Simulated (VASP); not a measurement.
# CaSe (Fm-3m) in VASP: further runs

Runs on CaSe. Level: PBE. Tasks: G0W0 quasiparticle levels.

Everything below comes from runs of VASP 6.6.1. Logs are shortened: lines on timing, memory, paths and dates and some standing lists are left out, and cuts for length are marked.

**1. The cell of the first run**

The structure is cubic, space group Fm-3m (No. 225). The conventional cell has a = 5.935 Å, b = 5.935 Å, c = 5.935 Å, α = 90.00°, β = 90.00°, γ = 90.00°. Ca (site symmetry m-3m) has 6 Se at 2.97 Å within 3.9 Å. Within 3.9 Å of Se (site symmetry m-3m) lie 6 Ca at 2.97 Å.

**2. G0W0 quasiparticle levels, PBE**

POSCAR reads:

```
CaSe
1.0
    0.0000000000      2.9675351259      2.9675351259
    2.9675351259      0.0000000000      2.9675351259
    2.9675351259      2.9675351259      0.0000000000
Ca Se
1 1
Direct
    0.0000000000      0.0000000000      0.0000000000
    0.5000000000      0.5000000000      0.5000000000
```

INCAR.step1 reads:

```
PREC     = Accurate       # precision mode
ENCUT    = 500            # plane-wave cutoff, eV
EDIFF    = 1E-8           # SCF threshold, eV
ISMEAR   = 0              # smearing method
SIGMA    = 0.01           # smearing width, eV
LREAL    = False          # projectors in reciprocal space
LASPH    = True           # aspherical terms in the spheres
NELM     = 80             # most SCF steps
ALGO     = Normal         # electronic algorithm
LWAVE    = True           # write WAVECAR
LCHARG   = False          # write CHGCAR
GGA      = PE             # functional
```

INCAR.step2 reads:

```
PREC     = Accurate       # precision mode
ENCUT    = 500            # plane-wave cutoff, eV
EDIFF    = 1E-8           # SCF threshold, eV
ISMEAR   = 0              # smearing method
SIGMA    = 0.01           # smearing width, eV
LREAL    = False          # projectors in reciprocal space
LASPH    = True           # aspherical terms in the spheres
NELM     = 1              # most SCF steps
ALGO     = Exact          # electronic algorithm
LWAVE    = True           # write WAVECAR
LCHARG   = False          # write CHGCAR
GGA      = PE             # functional
NBANDS   = 226            # bands
LOPTICS  = True           # frequency-dependent dielectric function
ISTART   = 1
```

INCAR.step3 reads:

```
PREC     = Accurate       # precision mode
ENCUT    = 500            # plane-wave cutoff, eV
EDIFF    = 1E-8           # SCF threshold, eV
ISMEAR   = 0              # smearing method
SIGMA    = 0.01           # smearing width, eV
LREAL    = False          # projectors in reciprocal space
LASPH    = True           # aspherical terms in the spheres
ALGO     = EVGW0          # electronic algorithm
LWAVE    = False          # write WAVECAR
LCHARG   = False          # write CHGCAR
GGA      = PE             # functional
NELMGW   = 1            
NBANDS   = 226            # bands
ENCUTGW  = 150.0          # cutoff of the response function
NOMEGA   = 96             # frequency points
PRECFOCK = Fast         
ISTART   = 1            
NBANDSGW = 16           
OMEGAMAX = 20
```

KPOINTS reads:

```
regular mesh
0
Gamma
  4 4 4
```

Potentials or basis: VASP PAW PBE potentials, release 64 (Ca_sv_GW, Se_GW).

Started as:

```bash
$ cat potpaw_PBE.64/Ca_sv_GW/POTCAR potpaw_PBE.64/Se_GW/POTCAR > POTCAR
$ cp INCAR.step1 INCAR
$ mpirun -np 1 vasp_std > vasp.out
$ cp INCAR.step2 INCAR
$ mpirun -np 1 vasp_std > vasp.out
$ cp INCAR.step3 INCAR
$ mpirun -np 1 vasp_std > vasp.out
```

OUTCAR:

```text
PREC = Accurate
   ENCUT = 500
   EDIFF = 1E-8
   ISMEAR = 0
   LREAL = False
   LASPH = True
   GGA = PE
   NELMGW = 1
   ENCUTGW = 150.0
   PRECFOCK = Fast
   ISTART = 1

 ion  position               nearest neighbor table
   1  0.000  0.000  0.000-   2 2.97   2 2.97   2 2.97   2 2.97   2 2.97   2 2.97
   2  0.500  0.500  0.500-   1 2.97   1 2.97   1 2.97   1 2.97   1 2.97   1 2.97

  LATTYP: Found a face centered cubic cell.
 ALAT       =     5.9350702518

  Lattice vectors:

 A1 = (   0.0000000000,   2.9675351259,   2.9675351259)
 A2 = (   2.9675351259,   0.0000000000,   2.9675351259)
 A3 = (   2.9675351259,   2.9675351259,   0.0000000000)

Analysis of symmetry for initial positions (statically):
=====================================================================
 Subroutine PRICEL returns:
 Original cell was already a primitive cell.

 Routine SETGRP: Setting up the symmetry group for a
 face centered cubic supercell.

 Subroutine GETGRP returns: Found 48 space group operations
 (whereof 48 operations were pure point group operations)
 out of a pool of 48 trial point group operations.

The static configuration has the point symmetry O_h .

Analysis of symmetry for dynamics (positions and initial velocities):
=====================================================================
 Subroutine PRICEL returns:
 Original cell was already a primitive cell.

 Routine SETGRP: Setting up the symmetry group for a
 face centered cubic supercell.

 Subroutine GETGRP returns: Found 48 space group operations
 (whereof 48 operations were pure point group operations)
 out of a pool of 48 trial point group operations.

The dynamic configuration has the point symmetry O_h .

 Subroutine INISYM returns: Found 48 space group operations
 (whereof 48 operations are pure point group operations),
 and found     1 'primitive' translations

----------------------------------------------------------------------------------------

                                     Primitive cell

  volume of cell :      52.2658

  direct lattice vectors                    reciprocal lattice vectors
[... 49 lines left out ...]
 -0.250000  0.250000  0.000000     12.000000
  0.500000  0.500000  0.000000      3.000000
 -0.250000  0.500000  0.250000      6.000000
   k-points           NKPTS =      8   k-points in BZ     NKDIM =     64   number of bands    NBANDS=    226
   number of dos      NEDOS =    301   number of ions     NIONS =      2
   total plane-waves  NPLWV =  32768
   dimension x,y,z NGX =    32 NGY =   32 NGZ =   32
   dimension x,y,z NGXF=    64 NGYF=   64 NGZF=   64
   ions per type =               1   1
   NGX,Y,Z   is equivalent  to a cutoff of  12.68, 12.68, 12.68 a.u.
   NGXF,Y,Z  is equivalent  to a cutoff of  25.35, 25.35, 25.35 a.u.
 SYSTEM =  unknown system
   PREC   = accura    normal or accurate (medium, high low for compatibility)
   ISTART =      1    job   : 0-new  1-cont  2-samecut
   ICHARG =      0    charge: 1-file 2-atom 10-const
   ISPIN  =      1    spin polarized calculation?
   LNONCOLLINEAR =      F non collinear calculations
   LSORBIT =      F    spin-orbit coupling
   LASPH  =      T    aspherical Exc in radial PAW
   ENCUT  =  500.0 eV  36.75 Ry    6.06 a.u.   7.65  7.65  7.65*2*pi/ulx,y,z
   NELM   =     60;   NELMIN=  2; NELMDL=  0     # of ELM steps
   EDIFF  = 0.1E-07   stopping-criterion for ELM
   LREAL  =      F    real-space projection
   EDIFFG = 0.1E-06   stopping-criterion for IOM
   NSW    =      0    number of steps for IOM
   IBRION =     -1    ionic relax: 0-MD 1-quasi-New 2-CG
   NFREE  =      0    steps in history (QN), initial steepest desc. (CG)
   ISIF   =      0    stress and relaxation
   ISYM   =      3    0-nonsym 1-usesym 2-fastsym
   POTIM  = 0.5000    time-step for ionic-motion
   TEBEG  =    0.0;   TEEND  =   0.0 temperature during run
   PSTRESS=    0.0 pullay stress
   NELECT =      16.0000    total number of electrons
   NUPDOWN=      -1.0000    fix difference up-down
   EMIN   =  10.00;   EMAX   =-10.00  energy-range for DOS
   EFERMI =   0.00;   METHOD = LEGACY
   ISMEAR =     0;   SIGMA  =   0.01  broadening in eV -4-tet -1-fermi 0-gaus
   EFERMI_NEDOS =   21; number of points for ismear=-14 and -15
   IALGO  =     38    algorithm
   IMIX   =      4    mixing-type and parameters
     AMIX     =   0.40;   BMIX     =  1.00
     AMIX_MAG =   1.60;   BMIX_MAG =  1.00
  volume/ion in A,a.u.               =      26.13       176.35
  Fermi-wavevector in a.u.,A,eV,Ry     =   1.103339  2.085008 16.563146  1.217357
  Thomas-Fermi vector in A             =   2.239796
   LORBIT       =      0    0 simple, 1 ext, 2 COOP (PROOUT), +10 PAW based schemes
   GGA     = PE    functional components
   LHFCALC =     T    Hartree Fock is set to
   PRECFOCK=fast      Normal, Fast or Accurate (Low or Medium for compatibility)
   ENCUT4O =  -1.0   cutoff for four orbital integrals eV
   NKREDX  =     1    reduce k-point grid by
   NKREDY  =     1    reduce k-point grid by
   NKREDZ  =     1    reduce k-point grid by
   AEXX    =    1.0000 exact exchange contribution
   HFSCREEN=    0.0000 screening length (either q_TF or 0.3 A-1)
   HFSCREENC=   0.0000 screening length for correlation (either q_TF or 0.3 A-1)
   ENCUTFOCK=  -1.0 apply spherical cutoff to Coloumb kernel
   IVDW    =     0    specifies the selected vdW correction
   LEPSILON=     F    determine dielectric tensor
   LRPA    =     F    only Hartree local field effects (RPA)
   LRPAFORCE           =     F    calculate RPA forces
   ENCUTGW             = 150.0    cutoff for response function in eV
   ENCUTGWSOFT         = 120.0    soft cutoff for Coulomb kernel in GW response function in eV
   ENCUTLF             =  -1.0    cutoff for local field effects
   NELMGW              =     1    number of iterations in solving QP/BSE equation
   NELMHF              =     1    number of iterations in the inner HF iteration
   NKREDLFX            =     1    NKREDLFY  =   1   NKREDLFZ  =   1
 non-spin polarized calculation
 Gauss-broadening in eV      SIGMA  =   0.01
  energy-cutoff  :      500.00
  volume of cell :       52.27
 maximum number of plane-waves:      1363
 NGX is ok and might be reduce to    32
  NGX = 18; NGY = 18; NGZ = 18
   NGX = 15   NGY = 15   NGZ = 15
 maximum number of plane-waves:       229
 NGX is ok and might be reduce to    18

 QP shifts <psi_nk| G(iteration)W_0 |psi_nk>: iteration 1
 for sc-GW calculations column KS-energies equals QP-energies in previous step
 and V_xc(KS)=  KS-energies - (<T + V_ion + V_H > + <T+V_H+V_ion>^1  + <V_x>^1)

 k-point   1 :       0.0000    0.0000    0.0000
  band No.  KS-energies  QP-energies   sigma(KS)   V_xc(KS)     V^pw_x(r,r')   Z            occupation Imag(sigma)

      1     -36.2093     -37.3331     -22.6341     -20.7303     -34.4490       0.5903       2.0000       0.5619
      2     -17.1994     -18.9710     -22.4998     -19.9505     -27.8729       0.6949       2.0000       0.1710
      3     -17.1994     -18.9710     -22.4998     -19.9505     -27.8729       0.6949       2.0000       0.1710
      4     -17.1994     -18.9710     -22.4998     -19.9505     -27.8729       0.6949       2.0000       0.1710
      5      -8.1614      -8.9946     -13.6686     -12.4507     -19.8103       0.6841       2.0000       1.0863
      6       3.5954       2.6093     -13.3683     -12.0889     -14.7523       0.7707       2.0000       0.0429
[... 135 lines left out ...]
      2     -17.2540     -19.0229     -22.4186     -19.8450     -27.8066       0.6874       2.0000       0.1872
      3     -17.2540     -19.0229     -22.4186     -19.8450     -27.8066       0.6874       2.0000       0.1872
      4     -17.2367     -18.9856     -22.4070     -19.8734     -27.8182       0.6903       2.0000       0.1928
      5      -7.5090      -8.2873     -14.1739     -13.0209     -20.0092       0.6751       2.0000       0.9212
      6       1.6315       0.5396     -12.3467     -10.8808     -14.2724       0.7449       2.0000       0.0562
[... 8 lines left out ...]
     15      12.5072      12.7894      -9.0469      -9.4252      -4.1582       0.7460       0.0000      -0.1908
     16      13.0647      13.9760     -10.8243     -12.0955      -5.3204       0.7168       0.0000      -0.2892
```

OUTCAR.step2:

```text
PREC = Accurate
   ENCUT = 500
   EDIFF = 1E-8
   ISMEAR = 0
   LREAL = False
[... 721 lines left out ...]
     0.00000     6.81609     6.81609     6.81609     0.00000     0.00000    -0.00000
     2.18942     8.76529     8.76529     8.76529     0.00000     0.00000    -0.00000
     4.37884     3.78151     3.78151     3.78151     0.00000    -0.00000     0.00000
     6.56825    -0.98192    -0.98192    -0.98192     0.00000     0.00000    -0.00000
     8.75767    -1.71927    -1.71927    -1.71927    -0.00000     0.00000    -0.00000
    10.94709     1.02567     1.02567     1.02567    -0.00000    -0.00000     0.00000
[... 92 lines left out ...]
   214.56296     0.99080     0.99080     0.99080    -0.00000    -0.00000     0.00000
   216.75238     0.99100     0.99100     0.99100    -0.00000    -0.00000     0.00000
```

Run time: 6.3 min. Hardware: 1 thread of Intel Xeon Platinum 8259CL at 2.50GHz (Skylake/Cascade Lake), shared host; peak memory 0.65 GiB.

What came out:

* Quasiparticle gap: 3.70 eV
* Least direct quasiparticle gap: 4.58 eV
* Band gap of the starting levels on the mesh: 2.05 eV
* Least direct gap of the starting levels on the mesh: 2.97 eV

Caveat: the k points lie up to 0.46 Å⁻¹ apart; bands, screening cutoff and mesh are small and nothing is extrapolated, so the quasiparticle values aren't converged.

(Part 1 of 2 ends here.)
